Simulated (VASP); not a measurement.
# LiGeO4 (C2/m) in VASP: single point with r2SCAN

Aim: the single point of LiGeO4 with r2SCAN.

Everything below comes from runs of VASP 6.6.1. Logs are shortened: lines on timing, memory, paths and dates and some standing lists are left out, and cuts for length are marked.

**1. The cell of the first run**

It takes space group C2/m (No. 12, monoclinic). The conventional cell has a = 8.982 Å, b = 5.650 Å, c = 4.497 Å, α = 90.00°, β = 92.29°, γ = 90.00°. Within 2.5 Å of Li (site symmetry m) lie 6 O at 1.86 to 1.90 Å. Ge (site symmetry 2) has 6 O at 1.88 to 1.99 Å and 1 Ge at 2.58 Å within 2.6 Å. O (site symmetry 1) has 2 Li at 1.87 to 1.90 Å and 1 Ge at 1.88 Å and 11 O at 2.48 to 2.88 Å within 2.9 Å. Within 2.6 Å of O (site symmetry m) lie 1 Li at 1.89 Å and 2 Ge at 1.95 Å and 4 O at 2.59 to 2.60 Å. Within 2.9 Å of O (site symmetry m) lie 1 Li at 1.86 Å and 2 Ge at 1.99 Å and 11 O at 2.55 to 2.83 Å.

**2. Single point, r2SCAN**

POSCAR

```
LiGeO4
1.0
    4.4907870000      2.8250020000      0.0000000000
    4.4907870000     -2.8250020000      0.0000000000
    0.1797010000      0.0000000000     -4.4936290000
Li Ge O
2 2 8
Direct
    0.2590000000      0.2590000000      0.5142000000
    0.7410000000      0.7410000000      0.4858000000
    0.7716000000      0.2284000000      0.0000000000
    0.2284000000      0.7716000000      0.0000000000
    0.3953000000      0.9055000000      0.6988000000
    0.0945000000      0.6047000000      0.3012000000
    0.6047000000      0.0945000000      0.3012000000
    0.9055000000      0.3953000000      0.6988000000
    0.1141000000      0.1141000000      0.2209000000
    0.8859000000      0.8859000000      0.7791000000
    0.4023000000      0.4023000000      0.8025000000
    0.5977000000      0.5977000000      0.1975000000
```

INCAR.step1

```
PREC = Accurate ; ENCUT = 520
ISMEAR = -1 ; SIGMA = 0.1
LREAL = False ; LASPH = True
NELM = 60 ; NBANDS = 53
GGA = PE ; ALGO = Normal
EDIFF = 1E-4 ; LWAVE = True
LCHARG = False
```

INCAR.step2

```
PREC = Accurate ; ENCUT = 520
EDIFF = 1E-6 ; ISMEAR = -1
SIGMA = 0.1 ; LREAL = False
LASPH = True ; NELM = 60
ALGO = Normal ; ISIF = 2
LWAVE = False ; LCHARG = False
METAGGA = R2SCAN ; LMIXTAU = True
NBANDS = 53 ; ISTART = 1
```

KPOINTS

```
regular mesh
0
Gamma
  5 5 5
```

Potentials or basis: VASP PAW PBE potentials, release 64 (Li_sv, Ge_d, O).

The run is started by

```sh
$ cat potpaw_PBE.64/Li_sv/POTCAR potpaw_PBE.64/Ge_d/POTCAR potpaw_PBE.64/O/POTCAR > POTCAR
$ cp INCAR.step1 INCAR
$ mpirun -np 1 vasp_std > vasp.out
$ cp INCAR.step2 INCAR
$ mpirun -np 1 vasp_std > vasp.out
```

OUTCAR:

```text
PREC = Accurate
   ENCUT = 520
   EDIFF = 1E-6
   ISMEAR = -1
   LREAL = False
   LASPH = True
   NELM = 60
   ISIF = 2
   METAGGA = R2SCAN
   ISTART = 1

 ion  position               nearest neighbor table
   1  0.259  0.259  0.514-  11 1.86   8 1.87   5 1.87   9 1.89   7 1.90   6 1.90
   2  0.741  0.741  0.486-  12 1.86   7 1.87   6 1.87  10 1.89   5 1.90   8 1.90
   3  0.772  0.228  0.000-   7 1.88   8 1.88   9 1.95  10 1.95  11 1.99  12 1.99   4 2.58
   4  0.228  0.772  0.000-   5 1.88   6 1.88   9 1.95  10 1.95  11 1.99  12 1.99   3 2.58
   5  0.395  0.906  0.699-   1 1.87   4 1.88   2 1.90
   6  0.094  0.605  0.301-   2 1.87   4 1.88   1 1.90
   7  0.605  0.094  0.301-   2 1.87   3 1.88   1 1.90
   8  0.906  0.395  0.699-   1 1.87   3 1.88   2 1.90
   9  0.114  0.114  0.221-   1 1.89   3 1.95   4 1.95
  10  0.886  0.886  0.779-   2 1.89   3 1.95   4 1.95
  11  0.402  0.402  0.803-   1 1.86   3 1.99   4 1.99
  12  0.598  0.598  0.197-   2 1.86   3 1.99   4 1.99

  LATTYP: Found a base centered monoclinic cell.
 ALAT       =     8.9815740000
 B/A-ratio  =     0.6290661303
 C/A-ratio  =     0.5007163223
 COS(beta)  =    -0.0399582346

  Lattice vectors:

 A1 = (  -4.4907870000,  -2.8250020000,   0.0000000000)
 A2 = (  -4.4907870000,   2.8250020000,   0.0000000000)
 A3 = (   0.1797010000,   0.0000000000,  -4.4936290000)

Analysis of symmetry for initial positions (statically):
=====================================================================
 Subroutine PRICEL returns:
 Original cell was already a primitive cell.

 Routine SETGRP: Setting up the symmetry group for a
 base centered monoclinic supercell.

 Subroutine GETGRP returns: Found  4 space group operations
 (whereof  4 operations were pure point group operations)
 out of a pool of  4 trial point group operations.

The static configuration has the point symmetry C_2h.

Analysis of symmetry for dynamics (positions and initial velocities):
=====================================================================
 Subroutine PRICEL returns:
 Original cell was already a primitive cell.

 Routine SETGRP: Setting up the symmetry group for a
 base centered monoclinic supercell.

 Subroutine GETGRP returns: Found  4 space group operations
 (whereof  4 operations were pure point group operations)
 out of a pool of  4 trial point group operations.

The dynamic configuration has the point symmetry C_2h.

 Subroutine INISYM returns: Found  4 space group operations
 (whereof  4 operations are pure point group operations),
 and found     1 'primitive' translations

----------------------------------------------------------------------------------------

                                     Primitive cell

  volume of cell :     114.0167

  direct lattice vectors                    reciprocal lattice vectors
     4.490787000  2.825002000  0.000000000     0.111339059  0.176991025  0.004452468
     4.490787000 -2.825002000  0.000000000     0.111339059 -0.176991025  0.004452468
     0.179701000  0.000000000 -4.493629000     0.000000000  0.000000000 -0.222537286

  length of vectors
     5.305450422  5.305450422  4.497220702     0.209145962  0.209145962  0.222537286

  position of ions in fractional coordinates (direct lattice)
     0.259000000  0.259000000  0.514200000
     0.741000000  0.741000000  0.485800000
     0.771600000  0.228400000  0.000000000
     0.228400000  0.771600000  0.000000000
     0.395300000  0.905500000  0.698800000
     0.094500000  0.604700000  0.301200000
     0.604700000  0.094500000  0.301200000
     0.905500000  0.395300000  0.698800000
     0.114100000  0.114100000  0.220900000
     0.885900000  0.885900000  0.779100000
     0.402300000  0.402300000  0.802500000
     0.597700000  0.597700000  0.197500000

  ion indices of the primitive-cell ions
   primitive index   ion index
                 1           1
                 2           2
                 3           3
                 4           4
                 5           5
                 6           6
                 7           7
                 8           8
                 9           9
                10          10
                11          11
                12          12

----------------------------------------------------------------------------------------

 KPOINTS: regular mesh

Automatic generation of k-mesh.
 Grid dimensions read from file:
 generate k-points for:    5    5    5

 Generating k-lattice:

  Cartesian coordinates                     Fractional coordinates (reciprocal lattice)
     0.022267812  0.035398205  0.000890494     0.200000000  0.000000000  0.000000000
     0.022267812 -0.035398205  0.000890494     0.000000000  0.200000000  0.000000000
     0.000000000  0.000000000 -0.044507457     0.000000000  0.000000000  0.200000000

  Length of vectors
     0.041829192  0.041829192  0.044507457

  Shift w.r.t. Gamma in fractional coordinates (k-lattice)
     0.000000000  0.000000000  0.000000000

 Subroutine IBZKPT returns following result:
 ===========================================

 Found     39 irreducible k-points:

 Following reciprocal coordinates:
            Coordinates               Weight
  0.000000  0.000000  0.000000      1.000000
  0.200000  0.000000  0.000000      4.000000
  0.400000  0.000000  0.000000      4.000000
  0.200000  0.200000  0.000000      2.000000
  0.400000  0.200000  0.000000      4.000000
 -0.400000  0.200000  0.000000      4.000000
[... 16 lines left out ...]
 -0.200000 -0.400000  0.200000      4.000000
 -0.200000 -0.200000  0.200000      2.000000
 [... further k-points ...]
   k-points           NKPTS =     39   k-points in BZ     NKDIM =     39   number of bands    NBANDS=     53
   number of dos      NEDOS =    301   number of ions     NIONS =     12
   total plane-waves  NPLWV =  57600
   dimension x,y,z NGX =    40 NGY =   40 NGZ =   36
   dimension x,y,z NGXF=    80 NGYF=   80 NGZF=   72
   ions per type =               2   2   8
   NGX,Y,Z   is equivalent  to a cutoff of  12.53, 12.53, 13.31 a.u.
   NGXF,Y,Z  is equivalent  to a cutoff of  25.07, 25.07, 26.62 a.u.
 SYSTEM =  unknown system
   PREC   = accura    normal or accurate (medium, high low for compatibility)
   ISTART =      1    job   : 0-new  1-cont  2-samecut
   ICHARG =      0    charge: 1-file 2-atom 10-const
   ISPIN  =      1    spin polarized calculation?
   LNONCOLLINEAR =      F non collinear calculations
   LSORBIT =      F    spin-orbit coupling
   LASPH  =      T    aspherical Exc in radial PAW
   ENCUT  =  520.0 eV  38.22 Ry    6.18 a.u.   9.86  9.86  8.36*2*pi/ulx,y,z
   NELM   =     60;   NELMIN=  2; NELMDL=  0     # of ELM steps
   EDIFF  = 0.1E-05   stopping-criterion for ELM
   LREAL  =      F    real-space projection
   EDIFFG = 0.1E-04   stopping-criterion for IOM
   NSW    =      0    number of steps for IOM
   IBRION =     -1    ionic relax: 0-MD 1-quasi-New 2-CG
   NFREE  =      0    steps in history (QN), initial steepest desc. (CG)
   ISIF   =      2    stress and relaxation
   ISYM   =      2    0-nonsym 1-usesym 2-fastsym
   POTIM  = 0.5000    time-step for ionic-motion
   TEBEG  =    0.0;   TEEND  =   0.0 temperature during run
   PSTRESS=    0.0 pullay stress
   NELECT =      82.0000    total number of electrons
   NUPDOWN=      -1.0000    fix difference up-down
   EMIN   =  10.00;   EMAX   =-10.00  energy-range for DOS
   EFERMI =   0.00;   METHOD = LEGACY
   ISMEAR =    -1;   SIGMA  =   0.10  broadening in eV -4-tet -1-fermi 0-gaus
   EFERMI_NEDOS =   21; number of points for ismear=-14 and -15
   IALGO  =     38    algorithm
   IMIX   =      4    mixing-type and parameters
     AMIX     =   0.40;   BMIX     =  1.00
     AMIX_MAG =   1.60;   BMIX_MAG =  1.00
  volume/ion in A,a.u.               =       9.50        64.12
  Fermi-wavevector in a.u.,A,eV,Ry     =   1.466752  2.771759 29.271043  2.151361
  Thomas-Fermi vector in A             =   2.582452
   LORBIT       =      0    0 simple, 1 ext, 2 COOP (PROOUT), +10 PAW based schemes
   METAGGA = R2SCAN    functional components
   LHFCALC =     F    Hartree Fock is set to
   AEXX    =    0.0000 exact exchange contribution
   IVDW    =     0    specifies the selected vdW correction
   LEPSILON=     F    determine dielectric tensor
   LRPA    =     F    only Hartree local field effects (RPA)
 non-spin polarized calculation
  energy-cutoff  :      520.00
  volume of cell :      114.02
 maximum number of plane-waves:      3091
   NGX = 19   NGY = 19   NGZ = 17

 number of electron      81.9999996 magnetization

 Free energy of the ion-electron system (eV)
  ---------------------------------------------------
  ext. energy  EPLUGINS =         0.00000000
  ---------------------------------------------------
  free energy    TOTEN  =       -87.51682231 eV

  energy without entropy =      -87.02793569  energy(sigma->0) =      -87.27237900

 E-fermi :   1.5014     XC(G=0): -11.8324

 val. band max:        1.5011607954   @ k =  -0.2000   0.0000   0.4000
 cond. band min:       1.5014428525   @ k =  -0.2000  -0.4000   0.2000
 fundamental gap:      0.0002820570
 Fermi energy:         1.5013846554

 k-point     1 :       0.0000    0.0000    0.0000
  band No.  band energies     occupation
      1     -40.8182      2.00000
      2     -40.7916      2.00000
      3     -22.6462      2.00000
      4     -22.5983      2.00000
      5     -22.4284      2.00000
      6     -22.3417      2.00000
[... 45 lines left out ...]
     52      14.8915      0.00000
     53      15.0333      0.00000

 k-point     2 :       0.2000    0.0000    0.0000
  band No.  band energies     occupation
      1     -40.8157      2.00000
      2     -40.7941      2.00000
      3     -22.6241      2.00000
      4     -22.5827      2.00000
      5     -22.4377      2.00000
      6     -22.3589      2.00000
[... 45 lines left out ...]
     52      14.6462      0.00000
     53      15.2778      0.00000

 k-point     3 :       0.4000    0.0000    0.0000
  band No.  band energies     occupation
      1     -40.8090      2.00000
      2     -40.8008      2.00000
      3     -22.5744      2.00000
      4     -22.5501      2.00000
      5     -22.4595      2.00000
      6     -22.4153      2.00000
[... 45 lines left out ...]
     52      14.5262      0.00000
     53      15.5144      0.00000
[... 1065 lines left out ...]
 k-point    23 :      -0.2000   -0.4000    0.2000
  band No.  band energies     occupation
      1     -40.8156      2.00000
      2     -40.7941      2.00000
      3     -22.6238      2.00000
      4     -22.5857      2.00000
      5     -22.4395      2.00000
      6     -22.3592      2.00000
[... 45 lines left out ...]
     52      14.9339      0.00000
     53      15.4912      0.00000

 k-point    24 :      -0.2000   -0.2000    0.2000
  band No.  band energies     occupation
      1     -40.8181      2.00000
      2     -40.7915      2.00000
      3     -22.6462      2.00000
      4     -22.6007      2.00000
      5     -22.4308      2.00000
      6     -22.3431      2.00000
[... 45 lines left out ...]
     52      14.7796      0.00000
     53      15.3620      0.00000

 [... further k-points ...]
[... 5 lines left out ...]
  --------------------------------------------------------------------------------------
  -------------------------------------------------------------------------------------
  Total       -3.9653184      2.7618627     -3.8979034      0.0000000      0.0000000      2.3489237
  in kB      -55.7211692     38.8100540    -54.7738445      0.0000000      0.0000000     33.0073812
  external PRESSURE =     -23.8949866 kB  Pullay stress =       0.0000000 kB

 VOLUME and BASIS-vectors are now :
 -----------------------------------------------------------------------------
  energy-cutoff  :      520.00
  volume of cell :      114.02
      direct lattice vectors                 reciprocal lattice vectors
     4.490787000  2.825002000  0.000000000     0.111339059  0.176991025  0.004452468
     4.490787000 -2.825002000  0.000000000     0.111339059 -0.176991025  0.004452468
     0.179701000  0.000000000 -4.493629000     0.000000000  0.000000000 -0.222537286

 POSITION                                       TOTAL-FORCE (eV/Angst)
 -----------------------------------------------------------------------------------
      2.41863      0.00000     -2.31062         0.238359      0.000000      0.225705
      6.74265      0.00000     -2.18300        -0.238359      0.000000     -0.225705
      4.49079      1.53454      0.00000         0.000000     -2.844625      0.000000
      4.49079     -1.53454      0.00000         0.000000      2.844625      0.000000
      5.96719     -1.44132     -3.14015        -1.490313     -0.063190     -1.515723
      3.19408     -1.44132     -1.35348         1.490313     -0.063190      1.515723
      3.19408      1.44132     -1.35348         1.490313      0.063190      1.515723
      5.96719      1.44132     -3.14015        -1.490313      0.063190     -1.515723
      1.06449      0.00000     -0.99264        -2.154217      0.000000      1.879160
      8.09678      0.00000     -3.50099         2.154217      0.000000     -1.879160
      3.75750      0.00000     -3.60614         1.090967      0.000000     -1.162760
      5.40378      0.00000     -0.88749        -1.090967      0.000000      1.162760
 -----------------------------------------------------------------------------------
    total drift:                               -0.000000      0.000000     -0.000000

  FREE ENERGIE OF THE ION-ELECTRON SYSTEM (eV)
  ---------------------------------------------------
  free  energy   TOTEN  =       -87.5168223098 eV

  energy  without entropy=      -87.0279356949  energy(sigma->0) =      -87.27237900
```

It took 19 min on 1 thread of Intel Xeon 8481C, shared host; peak memory 0.36 GiB.

What came out:

```
Free energy            : -87.5168 eV
Largest force          : 2.859 eV/Å
Band gap on the k mesh : zero (bands 41 and 42 overlap by 0.37 eV)
```

Forces in eV/Å, atoms in the order of the input:
```
Li   0.238  0.000  0.226
Li  -0.238  0.000 -0.226
Ge   0.000 -2.845  0.000
Ge   0.000  2.845  0.000
O   -1.490 -0.063 -1.516
O    1.490 -0.063  1.516
O    1.490  0.063  1.516
O   -1.490  0.063 -1.516
O   -2.154  0.000  1.879
O    2.154  0.000 -1.879
O    1.091  0.000 -1.163
O   -1.091  0.000  1.163
```

Caveat: the cutoff is under 1.25 times the usual one of these potentials, so pressure, stress and relaxed cells hold a basis-set (Pulay) error; the PAW data sets were made with another functional, which shifts forces and pressure a little.
